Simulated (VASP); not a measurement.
# Ge (Fd-3m) in VASP: further runs

The runs below take Ge through single point, with PBEsol.

Program: VASP 6.6.1. These are calculated values, not measurements. Logs are shortened: lines on timing, memory, paths and dates and some standing lists are left out, and cuts for length are marked.

### 1 The cell of the first run

Symmetry: Fd-3m, No. 227, cubic system. The conventional cell has a = 5.676 Å, b = 5.676 Å, c = 5.676 Å, α = 90.00°, β = 90.00°, γ = 90.00°. Ge (site symmetry -43m) has 4 Ge at 2.46 Å within 3.2 Å.

### 2 Single point, PBEsol

INCAR reads:

```
SYSTEM = Ge
PREC     = Accurate       ! precision mode
ENCUT    = 500            ! plane-wave cutoff, eV
EDIFF    = 1E-6           ! SCF threshold, eV
ISMEAR   = 0              ! smearing method
SIGMA    = 0.1            ! smearing width, eV
LREAL    = .False.        ! projectors in reciprocal space
LASPH    = .True.         ! aspherical terms in the spheres
NELM     = 120            ! most SCF steps
ALGO     = Normal         ! electronic algorithm
ISIF     = 2              ! what is computed and relaxed
LWAVE    = .False.        ! write WAVECAR
LCHARG   = .True.         ! write CHGCAR
GGA      = PS             ! functional
LELF     = .True.         ! ELF
LVHAR    = .True.       
NBANDS   = 21             ! bands
GGA_COMPAT= .False.
```

KPOINTS reads:

```
Automatic mesh
0
Gamma
  12 12 12
  0 0 0
```

POSCAR reads:

```
Ge
1.0
    0.0000000000      2.8378883001      2.8378883001
    2.8378883001      0.0000000000      2.8378883001
    2.8378883001      2.8378883001      0.0000000000
Ge
2
Direct
    0.0000000000      0.0000000000      0.0000000000
    0.2500000000      0.2500000000      0.2500000000
```

Potentials or basis: VASP PAW PBE potentials, release 64 (Ge_d).

Launch:

```sh
cat potpaw_PBE.64/Ge_d/POTCAR > POTCAR
mpirun -np 1 vasp_std > vasp.out
```

OUTCAR:

```text
SYSTEM = Ge
   PREC = Accurate
   ENCUT = 500
   EDIFF = 1E-6
   ISMEAR = 0
   LREAL = .False.
   LASPH = .True.
   NELM = 120
   ISIF = 2
   GGA = PS

 ion  position               nearest neighbor table
   1  0.000  0.000  0.000-   2 2.46   2 2.46   2 2.46   2 2.46
   2  0.250  0.250  0.250-   1 2.46   1 2.46   1 2.46   1 2.46

  LATTYP: Found a face centered cubic cell.
 ALAT       =     5.6757766002

  Lattice vectors:

 A1 = (   0.0000000000,   2.8378883001,   2.8378883001)
 A2 = (   2.8378883001,   0.0000000000,   2.8378883001)
 A3 = (   2.8378883001,   2.8378883001,   0.0000000000)

Analysis of symmetry for initial positions (statically):
=====================================================================
 Subroutine PRICEL returns:
 Original cell was already a primitive cell.

 Routine SETGRP: Setting up the symmetry group for a
 face centered cubic supercell.

 Subroutine GETGRP returns: Found 48 space group operations
 (whereof 24 operations were pure point group operations)
 out of a pool of 48 trial point group operations.

The static configuration has the point symmetry T_d .
 The point group associated with its full space group is O_h .

Analysis of symmetry for dynamics (positions and initial velocities):
=====================================================================
 Subroutine PRICEL returns:
 Original cell was already a primitive cell.

 Routine SETGRP: Setting up the symmetry group for a
 face centered cubic supercell.

 Subroutine GETGRP returns: Found 48 space group operations
 (whereof 24 operations were pure point group operations)
 out of a pool of 48 trial point group operations.

The dynamic configuration has the point symmetry T_d .
 The point group associated with its full space group is O_h .

 Subroutine INISYM returns: Found 48 space group operations
 (whereof 24 operations are pure point group operations),
 and found     1 'primitive' translations

----------------------------------------------------------------------------------------

                                     Primitive cell

  volume of cell :      45.7105

  direct lattice vectors                    reciprocal lattice vectors
     0.000000000  2.837888300  2.837888300    -0.176187343  0.176187343  0.176187343
     2.837888300  0.000000000  2.837888300     0.176187343 -0.176187343  0.176187343
     2.837888300  2.837888300  0.000000000     0.176187343  0.176187343 -0.176187343

  length of vectors
     4.013380123  4.013380123  4.013380123     0.305165430  0.305165430  0.305165430

  position of ions in fractional coordinates (direct lattice)
     0.000000000  0.000000000  0.000000000
     0.250000000  0.250000000  0.250000000

  ion indices of the primitive-cell ions
   primitive index   ion index
                 1           1
                 2           2

----------------------------------------------------------------------------------------

 KPOINTS: Automatic mesh

Automatic generation of k-mesh.
 Grid dimensions read from file:
 generate k-points for:   12   12   12

 Generating k-lattice:

  Cartesian coordinates                     Fractional coordinates (reciprocal lattice)
    -0.014682279  0.014682279  0.014682279     0.083333333  0.000000000  0.000000000
     0.014682279 -0.014682279  0.014682279     0.000000000  0.083333333  0.000000000
     0.014682279  0.014682279 -0.014682279     0.000000000  0.000000000  0.083333333

  Length of vectors
     0.025430453  0.025430453  0.025430453

  Shift w.r.t. Gamma in fractional coordinates (k-lattice)
     0.000000000  0.000000000  0.000000000

 Subroutine IBZKPT returns following result:
 ===========================================

 Found     72 irreducible k-points:

 Following reciprocal coordinates:
            Coordinates               Weight
  0.000000  0.000000  0.000000      1.000000
  0.083333  0.000000  0.000000      8.000000
  0.166667  0.000000  0.000000      8.000000
  0.250000  0.000000  0.000000      8.000000
  0.333333  0.000000  0.000000      8.000000
  0.416667  0.000000  0.000000      8.000000
[... 16 lines left out ...]
  0.500000  0.166667  0.000000     24.000000
 -0.416667  0.166667  0.000000     24.000000
 [... further k-points ...]
   k-points           NKPTS =     72   k-points in BZ     NKDIM =     72   number of bands    NBANDS=     21
   number of dos      NEDOS =    301   number of ions     NIONS =      2
   total plane-waves  NPLWV =  27000
   dimension x,y,z NGX =    30 NGY =   30 NGZ =   30
   dimension x,y,z NGXF=    60 NGYF=   60 NGZF=   60
   ions per type =               2
   NGX,Y,Z   is equivalent  to a cutoff of  12.43, 12.43, 12.43 a.u.
   NGXF,Y,Z  is equivalent  to a cutoff of  24.85, 24.85, 24.85 a.u.
 SYSTEM =  Ge
   PREC   = accura    normal or accurate (medium, high low for compatibility)
   ISTART =      0    job   : 0-new  1-cont  2-samecut
   ICHARG =      2    charge: 1-file 2-atom 10-const
   ISPIN  =      1    spin polarized calculation?
   LNONCOLLINEAR =      F non collinear calculations
   LSORBIT =      F    spin-orbit coupling
   LASPH  =      T    aspherical Exc in radial PAW
   ENCUT  =  500.0 eV  36.75 Ry    6.06 a.u.   7.32  7.32  7.32*2*pi/ulx,y,z
   NELM   =    120;   NELMIN=  2; NELMDL= -5     # of ELM steps
   EDIFF  = 0.1E-05   stopping-criterion for ELM
   LREAL  =      F    real-space projection
   EDIFFG = 0.1E-04   stopping-criterion for IOM
   NSW    =      0    number of steps for IOM
   IBRION =     -1    ionic relax: 0-MD 1-quasi-New 2-CG
   NFREE  =      0    steps in history (QN), initial steepest desc. (CG)
   ISIF   =      2    stress and relaxation
   ISYM   =      2    0-nonsym 1-usesym 2-fastsym
   POTIM  = 0.5000    time-step for ionic-motion
   TEBEG  =    0.0;   TEEND  =   0.0 temperature during run
   PSTRESS=    0.0 pullay stress
   NELECT =      28.0000    total number of electrons
   NUPDOWN=      -1.0000    fix difference up-down
   EMIN   =  10.00;   EMAX   =-10.00  energy-range for DOS
   EFERMI =   0.00;   METHOD = LEGACY
   ISMEAR =     0;   SIGMA  =   0.10  broadening in eV -4-tet -1-fermi 0-gaus
   EFERMI_NEDOS =   21; number of points for ismear=-14 and -15
   IALGO  =     38    algorithm
   IMIX   =      4    mixing-type and parameters
     AMIX     =   0.40;   BMIX     =  1.00
     AMIX_MAG =   1.60;   BMIX_MAG =  1.00
  volume/ion in A,a.u.               =      22.86       154.23
  Fermi-wavevector in a.u.,A,eV,Ry     =   1.390344  2.627369 26.300823  1.933056
  Thomas-Fermi vector in A             =   2.514288
   LORBIT       =      0    0 simple, 1 ext, 2 COOP (PROOUT), +10 PAW based schemes
   GGA     = PS    functional components
   LHFCALC =     F    Hartree Fock is set to
   AEXX    =    0.0000 exact exchange contribution
   IVDW    =     0    specifies the selected vdW correction
   LEPSILON=     F    determine dielectric tensor
   LRPA    =     F    only Hartree local field effects (RPA)
 non-spin polarized calculation
 Gauss-broadening in eV      SIGMA  =   0.10
  energy-cutoff  :      500.00
  volume of cell :       45.71
 maximum number of plane-waves:      1211
 NGX is ok and might be reduce to    30

 number of electron      28.0000014 magnetization

 Free energy of the ion-electron system (eV)
  ---------------------------------------------------
  ext. energy  EPLUGINS =         0.00000000
  ---------------------------------------------------
  free energy    TOTEN  =        -9.87352204 eV

  energy without entropy =       -9.87327027  energy(sigma->0) =       -9.87339615

 E-fermi :   4.7778     XC(G=0): -10.0838

 val. band max:        4.7690523853   @ k =   0.0000   0.0000   0.0000
 cond. band min:       4.8628662873   @ k =   0.5000   0.0000   0.0000
 fundamental gap:      0.0938139021
 Fermi energy:         4.7777954821

 k-point     1 :       0.0000    0.0000    0.0000
  band No.  band energies     occupation
      1     -19.9800      2.00000
      2     -19.9800      2.00000
      3     -19.9800      2.00000
      4     -19.9441      2.00000
      5     -19.9441      2.00000
      6     -19.7371      2.00000
[... 13 lines left out ...]
     20      14.2239      0.00000
     21      14.2239      0.00000

 k-point     2 :       0.0833    0.0000    0.0000
  band No.  band energies     occupation
      1     -19.9842      2.00000
      2     -19.9842      2.00000
      3     -19.9789      2.00000
      4     -19.9384      2.00000
      5     -19.9384      2.00000
      6     -19.7439      2.00000
[... 13 lines left out ...]
     20      13.6288      0.00000
     21      13.6288      0.00000

 k-point     3 :       0.1667    0.0000    0.0000
  band No.  band energies     occupation
      1     -19.9916      2.00000
      2     -19.9916      2.00000
      3     -19.9757      2.00000
      4     -19.9271      2.00000
      5     -19.9271      2.00000
      6     -19.7540      2.00000
[... 13 lines left out ...]
     20      13.0604      0.00000
     21      13.0604      0.00000

 k-point     4 :       0.2500    0.0000    0.0000
  band No.  band energies     occupation
      1     -19.9978      2.00000
      2     -19.9978      2.00000
      3     -19.9714      2.00000
      4     -19.9161      2.00000
      5     -19.9161      2.00000
      6     -19.7625      2.00000
[... 13 lines left out ...]
     20      13.0367      0.00000
     21      13.0367      0.00000

 k-point     5 :       0.3333    0.0000    0.0000
  band No.  band energies     occupation
      1     -20.0016      2.00000
      2     -20.0016      2.00000
      3     -19.9670      2.00000
      4     -19.9083      2.00000
      5     -19.9083      2.00000
      6     -19.7681      2.00000
[... 13 lines left out ...]
     20      13.6736      0.00000
     21      13.6736      0.00000

 k-point     6 :       0.4167    0.0000    0.0000
  band No.  band energies     occupation
      1     -20.0035      2.00000
      2     -20.0035      2.00000
      3     -19.9638      2.00000
      4     -19.9042      2.00000
      5     -19.9042      2.00000
      6     -19.7706      2.00000
[... 13 lines left out ...]
     20      14.8265      0.00000
     21      14.8265      0.00000

 k-point     7 :       0.5000    0.0000    0.0000
  band No.  band energies     occupation
      1     -20.0040      2.00000
      2     -20.0040      2.00000
      3     -19.9626      2.00000
      4     -19.9030      2.00000
      5     -19.9030      2.00000
      6     -19.7713      2.00000
[... 13 lines left out ...]
     20      15.6763      0.00000
     21      15.8838      0.00000
[... 291 lines left out ...]
      1     -19.9996      2.00000
      2     -19.9943      2.00000
      3     -19.9809      2.00000
      4     -19.9193      2.00000
      5     -19.8933      2.00000
      6     -19.8022      2.00000
[... 13 lines left out ...]
     20      13.8759      0.00000
     21      14.6853      0.00000

 k-point    21 :       0.3333    0.1667    0.0000
  band No.  band energies     occupation
      1     -20.0092      2.00000
      2     -19.9995      2.00000
      3     -19.9694      2.00000
      4     -19.9085      2.00000
      5     -19.8825      2.00000
      6     -19.8120      2.00000
[... 13 lines left out ...]
     20      14.3289      0.00000
     21      14.9926      0.00000

 k-point    22 :       0.4167    0.1667    0.0000
  band No.  band energies     occupation
      1     -20.0163      2.00000
      2     -20.0039      2.00000
      3     -19.9568      2.00000
      4     -19.8985      2.00000
      5     -19.8782      2.00000
      6     -19.8138      2.00000
[... 13 lines left out ...]
     20      14.8578      0.00000
     21      15.8554      0.00000

 k-point    23 :       0.5000    0.1667    0.0000
  band No.  band energies     occupation
      1     -20.0202      2.00000
      2     -20.0074      2.00000
      3     -19.9462      2.00000
      4     -19.8898      2.00000
      5     -19.8817      2.00000
      6     -19.8071      2.00000
[... 13 lines left out ...]
     20      15.6232      0.00000
     21      15.9124      0.00000

 k-point    24 :      -0.4167    0.1667    0.0000
  band No.  band energies     occupation
      1     -20.0205      2.00000
      2     -20.0098      2.00000
      3     -19.9406      2.00000
      4     -19.8907      2.00000
      5     -19.8836      2.00000
      6     -19.7938      2.00000
[... 13 lines left out ...]
     20      14.3691      0.00000
     21      14.9439      0.00000

 [... further k-points ...]
[... 5 lines left out ...]
  --------------------------------------------------------------------------------------
  -------------------------------------------------------------------------------------
  Total       -0.1381467     -0.1381467     -0.1381467     -0.0000000      0.0000000     -0.0000000
  in kB       -4.8421155     -4.8421155     -4.8421155     -0.0000000      0.0000000     -0.0000000
  external PRESSURE =      -4.8421155 kB  Pullay stress =       0.0000000 kB

 VOLUME and BASIS-vectors are now :
 -----------------------------------------------------------------------------
  energy-cutoff  :      500.00
  volume of cell :       45.71
      direct lattice vectors                 reciprocal lattice vectors
     0.000000000  2.837888300  2.837888300    -0.176187343  0.176187343  0.176187343
     2.837888300  0.000000000  2.837888300     0.176187343 -0.176187343  0.176187343
     2.837888300  2.837888300  0.000000000     0.176187343  0.176187343 -0.176187343

 POSITION                                       TOTAL-FORCE (eV/Angst)
 -----------------------------------------------------------------------------------
      0.00000      0.00000      0.00000        -0.000000     -0.000000     -0.000000
      1.41894      1.41894      1.41894         0.000000      0.000000      0.000000
 -----------------------------------------------------------------------------------
    total drift:                                0.000000     -0.000000      0.000000

  FREE ENERGIE OF THE ION-ELECTRON SYSTEM (eV)
  ---------------------------------------------------
  free  energy   TOTEN  =        -9.8735220414 eV

  energy  without entropy=       -9.8732702677  energy(sigma->0) =       -9.87339615
```

Wall time 89 s (1 thread of Intel Xeon 8481C, shared host); peak memory 0.2 GiB.

What came out:

```yaml
Free_energy: -9.8735 eV
Pressure: -0.5 GPa
Band_gap_on_the_k_mesh: zero (filled and empty bands touch)
```

Caveat: semilocal functionals underestimate gaps, and a narrow one can read as zero; the PAW data sets were made with another functional, which shifts forces and pressure a little.

### 3 Single point, PBEsol

INCAR reads:

```
  ALGO = Normal
  EDIFF = 1E-6
  ENCUT = 500
  GGA = PS
  GGA_COMPAT = F
  ISIF = 2
  ISMEAR = 0
  LASPH = T
  LCHARG = F
  LREAL = F
  LWAVE = F
  NBANDS = 21
  NELM = 120
  PREC = Accurate
  SIGMA = 0.1
```

KPOINTS reads:

```
k-points
0
Gamma
  12 12 12
```

POSCAR is that of step 2.

Potentials or basis: VASP PAW PBE potentials, release 64 (Ge_d).

Launch:

```sh
cat potpaw_PBE.64/Ge_d/POTCAR > POTCAR
mpirun -np 1 vasp_std > vasp.out
```

It took 50 s on 1 thread of Intel Xeon 8481C, shared host; peak memory 0.2 GiB.

It converged, with:

| Item | Value |
| --- | --- |
| Free energy | -9.8735 eV |
| Pressure | -0.5 GPa |
| Band gap on the k mesh | zero (filled and empty bands touch) |

Levels at points of the mesh, in eV from the Fermi level:
```csv
k point,band 12,band 13,band 14,band 15,band 16,band 17
"(0.00, 0.00, 0.00)",-0.10,-0.01,-0.01,-0.01,2.52,2.52
"(0.50, 0.00, 0.00)",-7.59,-1.40,-1.40,0.09,3.70,3.70
"(0.50, 0.50, 0.00)",-8.87,-3.06,-3.06,0.67,0.67,9.40
```

Caveat: semilocal functionals underestimate gaps, and a narrow one can read as zero; the PAW data sets were made with another functional, which shifts forces and pressure a little.

The gap in the log of VASP goes by the Fermi energy; the results here count the filled bands.